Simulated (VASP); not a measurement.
Input of a VASP 6.6.1 run:

Contents of INCAR:

```
ALGO     = Normal         # electronic algorithm
EDIFF    = 1E-6           # SCF threshold, eV
ENCUT    = 520            # plane-wave cutoff, eV
GGA      = PE             # functional
ISIF     = 2              # what is computed and relaxed
ISMEAR   = 0              # smearing method
LASPH    = True           # aspherical terms in the spheres
LCHARG   = False          # write CHGCAR
LREAL    = False          # projectors in reciprocal space
LWAVE    = False          # write WAVECAR
NBANDS   = 35             # bands
NELM     = 80             # most SCF steps
PREC     = Accurate       # precision mode
SIGMA    = 0.05           # smearing width, eV
```

The input KPOINTS:

```
k-points
0
Gamma
  6 6 8
```

The input POSCAR:

```
SnO2
1.0
    4.7774634334      0.0000000000      0.0000000000
    0.0000000000      4.7774769549      0.0000000000
    0.0000000000      0.0000000000      3.3064824423
Sn O
2 4
Direct
    0.5000000000      0.5000000000      0.5000000000
    0.0000000000      0.0000000000      0.0000000000
    0.2699560347      0.2700139271      0.0000000000
    0.7699560347      0.2299860729      0.5000000000
    0.2300439653      0.7700139271      0.5000000000
    0.7300439653      0.7299860729      0.0000000000
```

Potentials or basis: VASP PAW PBE potentials, release 64 (Sn_d, O).

Launch:

```bash
$ cat potpaw_PBE.64/Sn_d/POTCAR potpaw_PBE.64/O/POTCAR > POTCAR
$ mpirun -np 1 vasp_std > vasp.out
```

Question: Predict the largest force.

Answer: 5.166 eV/Å.

Question: Predict the pressure.

Answer: 13.1 GPa.

Question: Estimate the band gap on the k mesh.

Answer: 0.46 eV.

Stress tensor (GPa, compression positive):
```
20.18  0.00  0.00
 0.00 20.20  0.00
 0.00  0.00 -1.06
```

Caveat: the stress differs along the axes, from -1 to 20 GPa; semilocal functionals underestimate gaps, and a narrow one can read as zero; spin-orbit coupling is left out, which moves the levels of the heavy elements; forces of over 1 eV/Å act on the atoms, so gaps and moduli don't describe the material at rest.

Cost: the PBE single point behind this (6 atoms in its input) took 2.5 min (wall time) on one MPI rank of Intel Xeon Platinum 8375C (Ice Lake). The host was shared with other jobs, which can slow a run.
